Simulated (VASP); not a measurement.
A run of VASP 6.6.1 is set up as follows.

Contents of INCAR:

```
SYSTEM = HgTe
PREC = Accurate
ENCUT = 520
EDIFF = 1E-7
ISMEAR = 0
SIGMA = 0.02
LREAL = .FALSE.
LASPH = .TRUE.
NELM = 100
ALGO = Normal
ISIF = 2
LWAVE = .FALSE.
LCHARG = .FALSE.
GGA = PE
NBANDS = 36
```

File KPOINTS:

```
Automatic mesh
0
G
  12 12 4
  0 0 0
```

The input POSCAR:

```
HgTe
1.0
    4.7257519232      0.0000000000      0.0000000000
   -2.3628759616      4.0926212175      0.0000000000
    0.0000000000      0.0000000000     10.4156076796
Hg Te
3 3
Direct
    0.3186779444      0.3186779444      0.0000000000
    0.0000000000      0.6813220556      0.6666666667
    0.6813220556      0.0000000000      0.3333333333
    0.4866017040      0.4866017040      0.5000000000
    0.0000000000      0.5133982960      0.1666666667
    0.5133982960      0.0000000000      0.8333333333
```

Potentials or basis: VASP PAW PBE potentials, release 64 (Hg, Te).

Run with:

```bash
$ cat potpaw_PBE.64/Hg/POTCAR potpaw_PBE.64/Te/POTCAR > POTCAR
$ mpirun -np 1 vasp_std > vasp.out
```

Problem. Predict the pressure.

Solution. 0.1 GPa.

Problem. Estimate the largest force.

Solution. 0.027 eV/Å.

Problem. Estimate the band gap on the k mesh.

Solution. 0.58 eV, indirect (least direct gap 0.72 eV).

Forces in eV/Å, atoms in the order of the input:
```
Hg   0.002  0.004  0.000
Hg   0.002 -0.004  0.000
Hg  -0.004  0.000  0.000
Te  -0.014 -0.023  0.000
Te  -0.014  0.023  0.000
Te   0.027  0.000  0.000
```

Caveat: spin-orbit coupling is left out, which moves the levels of the heavy elements. A hybrid or GW would open this gap; PBE tends to underestimate it.

Timing: the PBE single point behind this (6 atoms in its input) took 4.9 min on one MPI rank of Intel Xeon 6975P-C (Granite Rapids). The host was shared, so the time is rough.
